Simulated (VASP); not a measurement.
# GaN (r_r2.b) in VASP: single point with r2SCAN+rVV10

Aim: the single point of GaN (r_r2.b) with r2SCAN+rVV10.

Program: VASP 6.6.1. These are calculated values, not measurements. Logs are shortened: lines on timing, memory, paths and dates and some standing lists are left out, and cuts for length are marked.

### 1 The cell of the first run

The cell holds a slab with vacuum, 2 atoms: a = 3.175 Å, b = 3.175 Å, c = 21.320 Å, α = 90.00°, β = 90.00°, γ = 120.00°.

### 2 Single point, r2SCAN+rVV10

POSCAR reads:

```
GaN
1.0
    3.1754228822      0.0000000000      0.0000000000
   -1.5877114411      2.7499968837      0.0000000000
    0.0000000000      0.0000000000     21.3200000000
Ga N
1 1
Direct
    0.3333333333      0.6666666667      0.6586298108
    0.6666666667      0.3333333333      0.6593204237
```

INCAR.step1 reads:

```
SYSTEM = GaN
PREC = Accurate ; ENCUT = 580
ISMEAR = 0 ; SIGMA = 0.04
LREAL = .False. ; LASPH = .True.
NELM = 120 ; LDIPOL = .True.
IDIPOL = 3 ; DIPOL = 0.5 0.5 0.659
NBANDS = 16 ; GGA = PE
ALGO = Normal ; EDIFF = 1E-5
LWAVE = .True. ; LCHARG = .False.
GGA_COMPAT = .False. ; NELMDL = -8
```

INCAR.step2 reads:

```
SYSTEM = GaN
PREC = Accurate ; ENCUT = 580
EDIFF = 1E-6 ; ISMEAR = 0
SIGMA = 0.04 ; LREAL = .False.
LASPH = .True. ; NELM = 120
ALGO = Normal ; ISIF = 2
LWAVE = .False. ; LCHARG = .True.
LDIPOL = .True. ; IDIPOL = 3
DIPOL = 0.5 0.5 0.659 ; METAGGA = R2SCAN
LMIXTAU = .True. ; LUSE_VDW = .True.
IVDW_NL = 2 ; BPARAM = 11.95
CPARAM = 0.0093 ; LELF = .True.
LVHAR = .True. ; LVACPOTAV = .True.
NBANDS = 16 ; ISTART = 1
GGA_COMPAT = .False.
```

KPOINTS reads:

```
Automatic mesh
0
Gamma
  12 12 1
  0 0 0
```

Potentials or basis: VASP PAW PBE potentials, release 64 (Ga_d, N).

The run is started by

```sh
> cat potpaw_PBE.64/Ga_d/POTCAR potpaw_PBE.64/N/POTCAR > POTCAR
> cp INCAR.step1 INCAR
> mpirun -np 1 vasp_std > vasp.out
> cp INCAR.step2 INCAR
> mpirun -np 1 vasp_std > vasp.out
```

OUTCAR:

```text
SYSTEM = GaN
   PREC = Accurate
   ENCUT = 580
   EDIFF = 1E-6
   ISMEAR = 0
   LREAL = .False.
   LASPH = .True.
   NELM = 120
   ISIF = 2
   METAGGA = R2SCAN
   IVDW_NL = 2
   BPARAM = 11.95
   ISTART = 1

 ion  position               nearest neighbor table
   1  0.333  0.667  0.659-   2 1.83   2 1.83   2 1.83
   2  0.667  0.333  0.659-   1 1.83   1 1.83   1 1.83

  LATTYP: Found a hexagonal cell.
 ALAT       =     3.1754228822
 C/A-ratio  =     6.7140663751

  Lattice vectors:

 A1 = (   3.1754228822,   0.0000000000,   0.0000000000)
 A2 = (  -1.5877114411,   2.7499968837,   0.0000000000)
 A3 = (   0.0000000000,   0.0000000000,  21.3200000000)

Analysis of symmetry for initial positions (statically):
=====================================================================
 Subroutine PRICEL returns:
 Original cell was already a primitive cell.

 Routine SETGRP: Setting up the symmetry group for a
 hexagonal supercell.

 Subroutine GETGRP returns: Found  6 space group operations
 (whereof  6 operations were pure point group operations)
 out of a pool of 24 trial point group operations.

The static configuration has the point symmetry C_3v.

Analysis of symmetry for dynamics (positions and initial velocities):
=====================================================================
 Subroutine PRICEL returns:
 Original cell was already a primitive cell.

 Routine SETGRP: Setting up the symmetry group for a
 hexagonal supercell.

 Subroutine GETGRP returns: Found  6 space group operations
 (whereof  6 operations were pure point group operations)
 out of a pool of 24 trial point group operations.

The dynamic configuration has the point symmetry C_3v.

 Subroutine INISYM returns: Found  6 space group operations
 (whereof  6 operations are pure point group operations),
 and found     1 'primitive' translations

----------------------------------------------------------------------------------------

                                     Primitive cell

  volume of cell :     186.1748

  direct lattice vectors                    reciprocal lattice vectors
     3.175422882  0.000000000  0.000000000     0.314918686  0.181818388  0.000000000
    -1.587711441  2.749996884  0.000000000     0.000000000  0.363636776  0.000000000
     0.000000000  0.000000000 21.320000000     0.000000000  0.000000000  0.046904315

  length of vectors
     3.175422882  3.175422882 21.320000000     0.363636776  0.363636776  0.046904315

  position of ions in fractional coordinates (direct lattice)
     0.333333333  0.666666667  0.658629811
     0.666666667  0.333333333  0.659320424

  ion indices of the primitive-cell ions
   primitive index   ion index
                 1           1
                 2           2

----------------------------------------------------------------------------------------

 KPOINTS: Automatic mesh

Automatic generation of k-mesh.
 Grid dimensions read from file:
 generate k-points for:   12   12    1

 Generating k-lattice:

  Cartesian coordinates                     Fractional coordinates (reciprocal lattice)
     0.026243224  0.015151532  0.000000000     0.083333333 -0.000000000  0.000000000
     0.000000000  0.030303065  0.000000000     0.000000000  0.083333333  0.000000000
     0.000000000  0.000000000  0.046904315     0.000000000  0.000000000  1.000000000

  Length of vectors
     0.030303065  0.030303065  0.046904315

  Shift w.r.t. Gamma in fractional coordinates (k-lattice)
     0.000000000  0.000000000  0.000000000

 Subroutine IBZKPT returns following result:
 ===========================================

 Found     19 irreducible k-points:

 Following reciprocal coordinates:
            Coordinates               Weight
  0.000000  0.000000  0.000000      1.000000
  0.083333  0.000000  0.000000      6.000000
  0.166667  0.000000  0.000000      6.000000
  0.250000 -0.000000  0.000000      6.000000
  0.333333  0.000000  0.000000      6.000000
  0.416667  0.000000  0.000000      6.000000
[... 11 lines left out ...]
  0.333333  0.250000  0.000000     12.000000
  0.333333  0.333333  0.000000      2.000000
   k-points           NKPTS =     19   k-points in BZ     NKDIM =     19   number of bands    NBANDS=     16
   number of dos      NEDOS =    301   number of ions     NIONS =      2
   total plane-waves  NPLWV = 131712
   dimension x,y,z NGX =    28 NGY =   28 NGZ =  168
   dimension x,y,z NGXF=    56 NGYF=   56 NGZF=  336
   ions per type =               1   1
   NGX,Y,Z   is equivalent  to a cutoff of  14.66, 14.66, 13.10 a.u.
   NGXF,Y,Z  is equivalent  to a cutoff of  29.32, 29.32, 26.20 a.u.
 SYSTEM =  GaN
   PREC   = accura    normal or accurate (medium, high low for compatibility)
   ISTART =      1    job   : 0-new  1-cont  2-samecut
   ICHARG =      0    charge: 1-file 2-atom 10-const
   ISPIN  =      1    spin polarized calculation?
   LNONCOLLINEAR =      F non collinear calculations
   LSORBIT =      F    spin-orbit coupling
   LASPH  =      T    aspherical Exc in radial PAW
   ENCUT  =  580.0 eV  42.63 Ry    6.53 a.u.   6.24  6.24 41.87*2*pi/ulx,y,z
   NELM   =    120;   NELMIN=  2; NELMDL=  0     # of ELM steps
   EDIFF  = 0.1E-05   stopping-criterion for ELM
   LREAL  =      F    real-space projection
   EDIFFG = 0.1E-04   stopping-criterion for IOM
   NSW    =      0    number of steps for IOM
   IBRION =     -1    ionic relax: 0-MD 1-quasi-New 2-CG
   NFREE  =      0    steps in history (QN), initial steepest desc. (CG)
   ISIF   =      2    stress and relaxation
   ISYM   =      2    0-nonsym 1-usesym 2-fastsym
   POTIM  = 0.5000    time-step for ionic-motion
   TEBEG  =    0.0;   TEEND  =   0.0 temperature during run
   PSTRESS=    0.0 pullay stress
   NELECT =      18.0000    total number of electrons
   NUPDOWN=      -1.0000    fix difference up-down
   EMIN   =  10.00;   EMAX   =-10.00  energy-range for DOS
   EFERMI =   0.00;   METHOD = LEGACY
   ISMEAR =     0;   SIGMA  =   0.04  broadening in eV -4-tet -1-fermi 0-gaus
   EFERMI_NEDOS =   21; number of points for ismear=-14 and -15
   IALGO  =     38    algorithm
   IMIX   =      4    mixing-type and parameters
     AMIX     =   0.40;   BMIX     =  1.00
     AMIX_MAG =   1.60;   BMIX_MAG =  1.00
  volume/ion in A,a.u.               =      93.09       628.18
  Fermi-wavevector in a.u.,A,eV,Ry     =   0.751378  1.419899  7.681433  0.564569
  Thomas-Fermi vector in A             =   1.848346
   LORBIT       =      0    0 simple, 1 ext, 2 COOP (PROOUT), +10 PAW based schemes
   METAGGA = R2SCAN    functional components
   LHFCALC =     F    Hartree Fock is set to
   AEXX    =    0.0000 exact exchange contribution
   IVDW_NL    =     2    kernel type
   BPARAM     =11.9500
   IVDW    =     0    specifies the selected vdW correction
   LEPSILON=     F    determine dielectric tensor
   LRPA    =     F    only Hartree local field effects (RPA)
 non-spin polarized calculation
 Gauss-broadening in eV      SIGMA  =   0.04
  energy-cutoff  :      580.00
  volume of cell :      186.17
 maximum number of plane-waves:      5951
 NGX is ok and might be reduce to    28
   NGX = 13   NGY = 13   NGZ = 83

 number of electron      17.9999998 magnetization

 dipolmoment           0.000000      0.000000      0.004572 electrons x Angstroem

 Free energy of the ion-electron system (eV)
  ---------------------------------------------------
  ext. energy  EPLUGINS =         0.00000000
  ---------------------------------------------------
  free energy    TOTEN  =       -20.29564144 eV

  energy without entropy =      -20.29564144  energy(sigma->0) =      -20.29564144

 E-fermi :  -4.0812     XC(G=0):  -2.0702

 val. band max:       -4.3059757379   @ k =   0.3333   0.3333   0.0000
 cond. band min:      -1.5586369705   @ k =   0.0000   0.0000   0.0000
 fundamental gap:      2.7473387674
 Fermi energy:        -4.0811897061

 k-point     1 :       0.0000    0.0000    0.0000
  band No.  band energies     occupation
      1     -20.3902      2.00000
      2     -17.9480      2.00000
      3     -17.9480      2.00000
      4     -17.6288      2.00000
      5     -17.6288      2.00000
      6     -17.0453      2.00000
[... 8 lines left out ...]
     15       3.1916      0.00000
     16       3.6373      0.00000

 k-point     2 :       0.0833    0.0000    0.0000
  band No.  band energies     occupation
      1     -20.3310      2.00000
      2     -17.9492      2.00000
      3     -17.9254      2.00000
      4     -17.6390      2.00000
      5     -17.6303      2.00000
      6     -17.0121      2.00000
[... 8 lines left out ...]
     15       3.3557      0.00000
     16       3.7113      0.00000

 k-point     3 :       0.1667    0.0000    0.0000
  band No.  band energies     occupation
      1     -20.1719      2.00000
      2     -17.9452      2.00000
      3     -17.8629      2.00000
      4     -17.6662      2.00000
      5     -17.6341      2.00000
      6     -16.9075      2.00000
[... 8 lines left out ...]
     15       3.8138      0.00000
     16       3.9153      0.00000

 k-point     4 :       0.2500   -0.0000    0.0000
  band No.  band energies     occupation
      1     -19.9655      2.00000
      2     -17.9214      2.00000
      3     -17.7749      2.00000
      4     -17.7024      2.00000
      5     -17.6394      2.00000
      6     -16.7164      2.00000
[... 8 lines left out ...]
     15       4.2579      0.00000
     16       4.3902      0.00000
[... 229 lines left out ...]
 k-point    17 :       0.2500    0.2500    0.0000
  band No.  band energies     occupation
      1     -19.6072      2.00000
      2     -17.8855      2.00000
      3     -17.7507      2.00000
      4     -17.6714      2.00000
      5     -17.6063      2.00000
      6     -15.9290      2.00000
[... 8 lines left out ...]
     15       5.9254      0.00000
     16       5.9648      0.00000

 k-point    18 :       0.3333    0.2500    0.0000
  band No.  band energies     occupation
      1     -19.5513      2.00000
      2     -17.8714      2.00000
      3     -17.7555      2.00000
      4     -17.6808      2.00000
      5     -17.5918      2.00000
      6     -15.6807      2.00000
[... 8 lines left out ...]
     15       6.7087      0.00000
     16       6.9311      0.00000

 k-point    19 :       0.3333    0.3333    0.0000
  band No.  band energies     occupation
      1     -19.5292      2.00000
      2     -17.8725      2.00000
      3     -17.7531      2.00000
      4     -17.6883      2.00000
      5     -17.5907      2.00000
      6     -15.5760      2.00000
[... 8 lines left out ...]
     15       7.6414      0.00000
     16       7.8638      0.00000

------------------------ aborting loop because EDIFF is reached ----------------------------------------

  FORCE on cell =-STRESS in cart. coord.  units (eV):
  Direction    XX          YY          ZZ          XY          YZ          ZX
  --------------------------------------------------------------------------------------
  -------------------------------------------------------------------------------------
  Total        0.3772774      0.3772774     -0.0198814      0.0000000      0.0000000     -0.0000000
  in kB        3.2467615      3.2467615     -0.1710946      0.0000000      0.0000000     -0.0000000
  external PRESSURE =       2.1074761 kB  Pullay stress =       0.0000000 kB

 VOLUME and BASIS-vectors are now :
 -----------------------------------------------------------------------------
  energy-cutoff  :      580.00
  volume of cell :      186.17
      direct lattice vectors                 reciprocal lattice vectors
     3.175422882  0.000000000  0.000000000     0.314918686  0.181818388  0.000000000
    -1.587711441  2.749996884  0.000000000     0.000000000  0.363636776  0.000000000
     0.000000000  0.000000000 21.320000000     0.000000000  0.000000000  0.046904315

 POSITION                                       TOTAL-FORCE (eV/Angst)
 -----------------------------------------------------------------------------------
     -0.00000      1.83333     14.04199        -0.000000      0.000000      0.050030
      1.58771      0.91667     14.05671         0.000000     -0.000000     -0.050030
 -----------------------------------------------------------------------------------
    total drift:                               -0.000004      0.000002     -0.014196

  FREE ENERGIE OF THE ION-ELECTRON SYSTEM (eV)
  ---------------------------------------------------
  free  energy   TOTEN  =       -20.2956414385 eV

  energy  without entropy=      -20.2956414385  energy(sigma->0) =      -20.29564144

 vacuum level on the upper side and lower side of the slab         1.289         1.194
```

Run time: 10 min. Hardware: 1 thread of Intel Xeon 6975P-C, shared host; peak memory 0.87 GiB.

What came out:

| Item | Value |
| --- | --- |
| Free energy | -20.2956 eV |
| Largest force | 0.050 eV/Å |
| Band gap on the k mesh | 2.75 eV, indirect (least direct gap 2.90 eV) |

Forces on the atoms (eV/Å):
```
Ga   0.000  0.000  0.050
N    0.000  0.000 -0.050
```

Caveat: the PAW data sets were made with another functional, which shifts forces and pressure a little.
